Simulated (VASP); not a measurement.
CO2: single point with PBE0

Crystal: CO2.

```
C O
1.0
     4.19256    0.00000    0.00000
     0.00000    4.19256    0.00000
     0.00000    0.00000    4.60512
C O
2 4
Direct
  0.50000 0.50000 0.50000
  0.00000 0.00000 0.00000
  0.30427 0.69573 0.50000
  0.69573 0.30427 0.50000
  0.19573 0.19573 0.00000
  0.80427 0.80427 0.00000
```

```json
{"Program": "VASP 6.6.1", "Task": "single point", "Functional": "PBE0", "Potentials or basis": "VASP PAW PBE potentials, release 64 (C, O)", "Cutoff": "520 eV", "k mesh": "4 × 4 × 4", "Occupations": "gaussian, width 0.01 eV", "Spin": "no spin polarisation", "Dipole correction": "no", "Grid for exact exchange (PRECFOCK)": "Normal", "Further INCAR settings": "ALGO = Normal; EDIFF = 1e-06; NBANDS = 25", "Share of exact exchange": "0.25"}
```

| Item | Value |
| --- | --- |
| Pressure | 1.9 GPa |
| Largest force | 0.055 eV/Å |
| Band gap on the k mesh | 9.19 eV (least direct gap 9.72 eV) |

Forces on the atoms (eV/Å):
```
C    0.000  0.000  0.000
C    0.000  0.000  0.000
O   -0.039  0.039  0.000
O    0.039 -0.039  0.000
O    0.039  0.039  0.000
O   -0.039 -0.039  0.000
```

Stress tensor (GPa, compression positive):
```
1.98 0.00 0.00
0.00 1.98 0.00
0.00 0.00 1.73
```

Levels at points of the mesh, in eV from the valence-band top:
```
           k point  band 13  band 14  band 15  band 16  band 17  band 18  band 19  band 20
(0.00, 0.00, 0.00)    -1.59    -0.60    -0.53    -0.53     9.19    10.29    10.78    10.78
(0.50, 0.00, 0.00)    -0.59    -0.59    -0.53    -0.53    11.00    11.00    11.15    11.15
(0.50, 0.50, 0.00)    -0.74    -0.74     0.00     0.00    11.20    11.20    11.32    11.32
(0.00, 0.00, 0.50)    -1.12    -1.12    -0.53    -0.53    10.70    10.70    10.96    10.96
(0.50, 0.00, 0.50)    -1.00    -1.00    -0.29    -0.29    10.85    10.85    11.46    11.46
(0.50, 0.50, 0.50)    -0.56    -0.56     0.00     0.00    10.52    10.52    11.33    11.33
```

Run time: 38 min on 1 thread of Intel(R) Xeon(R) Platinum 8259CL CPU @ 2.50GHz (Skylake/Cascade Lake) (shared host), peak memory 0.22 GiB.

Caveat: this functional lacks dispersion, which holds the molecules together, so the pressure and a relaxed volume are unreliable; the PAW data sets were made with another functional, which shifts forces and pressure a little. A k mesh can miss the band edges.
